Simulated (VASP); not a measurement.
Wanted: the native input for a VASP 6.6.1 run.

- Task: single point
- Functional: PBE
- Potentials or basis: VASP PAW PBE potentials, release 64 (Y_sv, Zn, Tl_d, Sn_d)
- Cutoff: 520 eV
- k mesh: 4 × 4 × 2
- Occupations: gaussian, width 0.1 eV
- Spin: no spin polarisation
- Dipole correction: no
- Further INCAR settings: ALGO = Normal; EDIFF = 1e-06; NBANDS = 64

The structure of Y5Tl2ZnSn lies in POSCAR:

```
Y5Tl2ZnSn
1.0
    4.6429557800      0.0000000000      0.0000000000
    0.0000000000      4.6429557800      0.0000000000
    0.0000000000      0.0000000000      9.0984272400
Y Zn Tl Sn
5 1 2 1
Direct
    0.0000000000      0.0000000000      0.0000000000
    0.0000000000      0.5000000000      0.6924269800
    0.5000000000      0.0000000000      0.6924269800
    0.0000000000      0.5000000000      0.3075730200
    0.5000000000      0.0000000000      0.3075730200
    0.5000000000      0.5000000000      0.5000000000
    0.0000000000      0.0000000000      0.7394909900
    0.0000000000      0.0000000000      0.2605090100
    0.5000000000      0.5000000000      0.0000000000
```

The cell was generated, and may not be a known phase.

One way to write it, as run:

INCAR

```
SYSTEM = Y5Tl2ZnSn
PREC = Accurate
ENCUT = 520
EDIFF = 1E-6
ISMEAR = 0
SIGMA = 0.1
LREAL = .False.
LASPH = .True.
NELM = 100
ALGO = Normal
ISIF = 2
LWAVE = .False.
LCHARG = .True.
GGA = PE
LELF = .True.
LVHAR = .True.
NBANDS = 64
```

KPOINTS

```
Automatic mesh
0
Gamma
  4 4 2
  0 0 0
```

Potentials or basis: VASP PAW PBE potentials, release 64 (Y_sv, Zn, Tl_d, Sn_d).

Run with:

```bash
$ cat potpaw_PBE.64/Y_sv/POTCAR potpaw_PBE.64/Zn/POTCAR potpaw_PBE.64/Tl_d/POTCAR potpaw_PBE.64/Sn_d/POTCAR > POTCAR
$ mpirun -np 1 vasp_std > vasp.out
```

Results of the run:

```json
{"Pressure": "58.2 GPa", "Largest force": "2.218 eV/Å", "Band gap on the k mesh": "zero (an odd number of electrons rules out a gap without spin polarisation)"}
```

Caveat: the stress differs along the axes, from 38 to 68 GPa; spin-orbit coupling is left out, which moves the levels of the heavy elements; forces of over 1 eV/Å act on the atoms, so gaps and moduli don't describe the material at rest.

Wall time 120 s on 1 thread of Intel(R) Xeon(R) Platinum 8488C (Sapphire Rapids), on a shared host, peak memory 0.38 GiB.
